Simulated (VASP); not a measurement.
# NaSi2P3 (P4/mmm) in VASP: single point with PBE

Aim: the single point of NaSi2P3 with PBE.

All numbers are computed with VASP 6.6.1; they aren't measurements. Logs are shortened: lines on timing, memory, paths and dates and some standing lists are left out, and cuts for length are marked.

### 1 The cell of the first run

Symmetry: P4/mmm, No. 123, tetragonal system. Conventional cell: a = 5.068 Å, b = 5.068 Å, c = 7.414 Å, α = 90.00°, β = 90.00°, γ = 90.00°. Within 3.3 Å of Na (site symmetry 4/mmm) lie 4 Si at 2.53 Å and 2 P at 2.74 Å. Within 3.3 Å of Si (site symmetry mmm) lie 2 Na at 2.53 Å and 2 P at 2.53 Å. P (site symmetry 4mm) has 1 P at 1.93 Å within 2.6 Å. Within 3.3 Å of P (site symmetry 4/mmm) lie 4 Si at 2.53 Å.

The cell was generated, and may not be a known phase.

### 2 Single point, PBE

Input file INCAR:

```
SYSTEM = NaSi2P3
PREC     = Accurate       ! precision mode
ENCUT    = 500            ! plane-wave cutoff, eV
EDIFF    = 1E-6           ! SCF threshold, eV
ISMEAR   = 0              ! smearing method
SIGMA    = 0.2            ! smearing width, eV
LREAL    = .False.        ! projectors in reciprocal space
LASPH    = .True.         ! aspherical terms in the spheres
NELM     = 120            ! most SCF steps
ALGO     = Normal         ! electronic algorithm
ISIF     = 2              ! what is computed and relaxed
LWAVE    = .False.        ! write WAVECAR
LCHARG   = .False.        ! write CHGCAR
GGA      = PE             ! functional
NBANDS   = 24             ! bands
GGA_COMPAT= .False.
```

Input file KPOINTS:

```
Automatic mesh
0
Gamma
  4 4 3
  0 0 0
```

Input file POSCAR:

```
NaSi2P3
1.0
    5.0679339187      0.0000000000      0.0000000000
    0.0000000000      5.0679339187      0.0000000000
    0.0000000000      0.0000000000      7.4143925397
Na Si P
1 2 3
Direct
    0.0000000000      0.0000000000      0.0000000000
    0.0000000000      0.5000000000      0.0000000000
    0.5000000000      0.0000000000      0.0000000000
    0.0000000000      0.0000000000      0.3698427681
    0.0000000000      0.0000000000      0.6301572319
    0.5000000000      0.5000000000      0.0000000000
```

Potentials or basis: VASP PAW PBE potentials, release 64 (Na_pv, Si, P).

The run is started by

```console
> cat potpaw_PBE.64/Na_pv/POTCAR potpaw_PBE.64/Si/POTCAR potpaw_PBE.64/P/POTCAR > POTCAR
> mpirun -np 1 vasp_std > vasp.out
```

OUTCAR:

```text
SYSTEM = NaSi2P3
   PREC = Accurate
   ENCUT = 500
   EDIFF = 1E-6
   ISMEAR = 0
   LREAL = .False.
   LASPH = .True.
   NELM = 120
   ISIF = 2
   GGA = PE

 ion  position               nearest neighbor table
   1  0.000  0.000  0.000-   2 2.53   3 2.53   2 2.53   3 2.53   4 2.74   5 2.74
   2  0.000  0.500  0.000-   1 2.53   6 2.53   1 2.53   6 2.53
   3  0.500  0.000  0.000-   1 2.53   6 2.53   6 2.53   1 2.53
   4  0.000  0.000  0.370-   5 1.93   1 2.74
   5  0.000  0.000  0.630-   4 1.93   1 2.74
   6  0.500  0.500  0.000-   2 2.53   3 2.53   3 2.53   2 2.53

  LATTYP: Found a simple tetragonal cell.
 ALAT       =     5.0679339187
 C/A-ratio  =     1.4630010293

  Lattice vectors:

 A1 = (   5.0679339187,   0.0000000000,   0.0000000000)
 A2 = (   0.0000000000,   5.0679339187,   0.0000000000)
 A3 = (   0.0000000000,   0.0000000000,   7.4143925397)

Analysis of symmetry for initial positions (statically):
=====================================================================
 Subroutine PRICEL returns:
 Original cell was already a primitive cell.

 Routine SETGRP: Setting up the symmetry group for a
 simple tetragonal supercell.

 Subroutine GETGRP returns: Found 16 space group operations
 (whereof 16 operations were pure point group operations)
 out of a pool of 16 trial point group operations.

The static configuration has the point symmetry D_4h.

Analysis of symmetry for dynamics (positions and initial velocities):
=====================================================================
 Subroutine PRICEL returns:
 Original cell was already a primitive cell.

 Routine SETGRP: Setting up the symmetry group for a
 simple tetragonal supercell.

 Subroutine GETGRP returns: Found 16 space group operations
 (whereof 16 operations were pure point group operations)
 out of a pool of 16 trial point group operations.

The dynamic configuration has the point symmetry D_4h.

 Subroutine INISYM returns: Found 16 space group operations
 (whereof 16 operations are pure point group operations),
 and found     1 'primitive' translations

----------------------------------------------------------------------------------------

                                     Primitive cell

  volume of cell :     190.4309

  direct lattice vectors                    reciprocal lattice vectors
     5.067933919  0.000000000  0.000000000     0.197319068  0.000000000  0.000000000
[... 84 lines left out ...]
   NSW    =      0    number of steps for IOM
   IBRION =     -1    ionic relax: 0-MD 1-quasi-New 2-CG
   NFREE  =      0    steps in history (QN), initial steepest desc. (CG)
   ISIF   =      2    stress and relaxation
   ISYM   =      2    0-nonsym 1-usesym 2-fastsym
   POTIM  = 0.5000    time-step for ionic-motion
   TEBEG  =    0.0;   TEEND  =   0.0 temperature during run
   PSTRESS=    0.0 pullay stress
   NELECT =      30.0000    total number of electrons
   NUPDOWN=      -1.0000    fix difference up-down
   EMIN   =  10.00;   EMAX   =-10.00  energy-range for DOS
   EFERMI =   0.00;   METHOD = LEGACY
   ISMEAR =     0;   SIGMA  =   0.20  broadening in eV -4-tet -1-fermi 0-gaus
   EFERMI_NEDOS =   21; number of points for ismear=-14 and -15
   IALGO  =     38    algorithm
   IMIX   =      4    mixing-type and parameters
     AMIX     =   0.40;   BMIX     =  1.00
     AMIX_MAG =   1.60;   BMIX_MAG =  1.00
  volume/ion in A,a.u.               =      31.74       214.18
  Fermi-wavevector in a.u.,A,eV,Ry     =   0.884171  1.670840 10.636460  0.781758
  Thomas-Fermi vector in A             =   2.005035
   LORBIT       =      0    0 simple, 1 ext, 2 COOP (PROOUT), +10 PAW based schemes
   GGA     = PE    functional components
   LHFCALC =     F    Hartree Fock is set to
   AEXX    =    0.0000 exact exchange contribution
   IVDW    =     0    specifies the selected vdW correction
   LEPSILON=     F    determine dielectric tensor
   LRPA    =     F    only Hartree local field effects (RPA)
 non-spin polarized calculation
 Gauss-broadening in eV      SIGMA  =   0.20
  energy-cutoff  :      500.00
  volume of cell :      190.43
 maximum number of plane-waves:      4850
 NGX is ok and might be reduce to    40

 number of electron      29.9999987 magnetization

 Free energy of the ion-electron system (eV)
  ---------------------------------------------------
  ext. energy  EPLUGINS =         0.00000000
  ---------------------------------------------------
  free energy    TOTEN  =       -22.27867277 eV

  energy without entropy =      -22.19338939  energy(sigma->0) =      -22.23603108

 E-fermi :   1.3552     XC(G=0):  -7.2099

 val. band max:        1.2851354546   @ k =   0.5000   0.0000   0.0000
 cond. band min:       1.3722148631   @ k =   0.5000   0.2500   0.3333
 fundamental gap:      0.0870794085
 Fermi energy:         1.3551689716

 k-point     1 :       0.0000    0.0000    0.0000
  band No.  band energies     occupation
      1     -22.3794      2.00000
      2     -22.3794      2.00000
      3     -22.3007      2.00000
      4     -10.8346      2.00000
      5     -10.0670      2.00000
      6      -6.0158      2.00000
[... 313 lines left out ...]
     23       6.4792      0.00000
     24       6.4885      0.00000

------------------------ aborting loop because EDIFF is reached ----------------------------------------

  FORCE on cell =-STRESS in cart. coord.  units (eV):
  Direction    XX          YY          ZZ          XY          YZ          ZX
  --------------------------------------------------------------------------------------
  -------------------------------------------------------------------------------------
  Total        0.8631561      0.8631561      0.3091581      0.0000000      0.0000000      0.0000000
  in kB        7.2621036      7.2621036      2.6010802      0.0000000      0.0000000      0.0000000
  external PRESSURE =       5.7084291 kB  Pullay stress =       0.0000000 kB

 VOLUME and BASIS-vectors are now :
 -----------------------------------------------------------------------------
  energy-cutoff  :      500.00
  volume of cell :      190.43
      direct lattice vectors                 reciprocal lattice vectors
     5.067933919  0.000000000  0.000000000     0.197319068  0.000000000  0.000000000
     0.000000000  5.067933919  0.000000000     0.000000000  0.197319068  0.000000000
     0.000000000  0.000000000  7.414392540     0.000000000  0.000000000  0.134872816

 POSITION                                       TOTAL-FORCE (eV/Angst)
 -----------------------------------------------------------------------------------
      0.00000      0.00000      0.00000        -0.000000     -0.000000      0.000000
      0.00000      2.53397      0.00000        -0.000000     -0.000000      0.000000
      2.53397      0.00000      0.00000        -0.000000     -0.000000      0.000000
      0.00000      0.00000      2.74216         0.000000      0.000000      0.089180
      0.00000      0.00000      4.67223        -0.000000      0.000000     -0.089180
      2.53397      2.53397      0.00000        -0.000000     -0.000000      0.000000
 -----------------------------------------------------------------------------------
    total drift:                               -0.000000      0.000000     -0.000000

  FREE ENERGIE OF THE ION-ELECTRON SYSTEM (eV)
  ---------------------------------------------------
  free  energy   TOTEN  =       -22.2786727654 eV

  energy  without entropy=      -22.1933893899  energy(sigma->0) =      -22.23603108
```

OSZICAR:

```text
N       E                     dE             d eps       ncg     rms          rms(c)
DAV:   1     0.148439658568E+03    0.14844E+03   -0.11847E+04   584   0.998E+02
DAV:   2    -0.106691498323E+02   -0.15911E+03   -0.15043E+03   704   0.214E+02
DAV:   3    -0.225804284713E+02   -0.11911E+02   -0.11653E+02   744   0.612E+01
DAV:   4    -0.229142851829E+02   -0.33386E+00   -0.33272E+00   712   0.113E+01
DAV:   5    -0.229269081164E+02   -0.12623E-01   -0.12621E-01   800   0.215E+00    0.806E+00
DAV:   6    -0.223874485470E+02    0.53946E+00   -0.74905E-01   656   0.337E+00    0.426E+00
DAV:   7    -0.222792390594E+02    0.10821E+00   -0.70214E-01   744   0.289E+00    0.104E+00
DAV:   8    -0.222768606145E+02    0.23784E-02   -0.61220E-02   696   0.115E+00    0.734E-01
DAV:   9    -0.222778447011E+02   -0.98409E-03   -0.56201E-03   672   0.353E-01    0.281E-01
DAV:  10    -0.222783618725E+02   -0.51717E-03   -0.17276E-03   712   0.179E-01    0.796E-02
DAV:  11    -0.222786397655E+02   -0.27789E-03   -0.50825E-04   688   0.987E-02    0.761E-02
DAV:  12    -0.222786498551E+02   -0.10090E-04   -0.38332E-05   728   0.301E-02    0.278E-02
DAV:  13    -0.222786726496E+02   -0.22794E-04   -0.61926E-05   624   0.334E-02    0.106E-02
DAV:  14    -0.222786727654E+02   -0.11582E-06   -0.29952E-06   736   0.875E-03
   1 F= -.22278673E+02 E0= -.22236031E+02  d E =-.852834E-01
```

stdout:

```text
POSCAR found type information on POSCAR NaSiP
 POSCAR found :  3 types and       6 ions
 scaLAPACK will be used
 LDA part: xc-table for (Slater+PW92), standard interpolation
 POSCAR, INCAR and KPOINTS ok, starting setup
 FFT: planning ... GRIDC
 FFT: planning ... GRID_SOFT
 FFT: planning ... GRID
 WAVECAR not read
 entering main loop
```

Wall time 52 s (1 thread of Intel Xeon 8481C, shared host); peak memory 0.3 GiB.

Results:

```
Free energy            : -22.2787 eV
Pressure               : 0.6 GPa
Largest force          : 0.089 eV/Å
Band gap on the k mesh : zero (bands 15 and 16 overlap by 1.28 eV)
```

Forces on the atoms (eV/Å):
```
Na   0.000  0.000  0.000
Si   0.000  0.000  0.000
Si   0.000  0.000  0.000
P    0.000  0.000  0.089
P    0.000  0.000 -0.089
P    0.000  0.000  0.000
```

The gap in the log of VASP goes by the Fermi energy; the results here count the filled bands.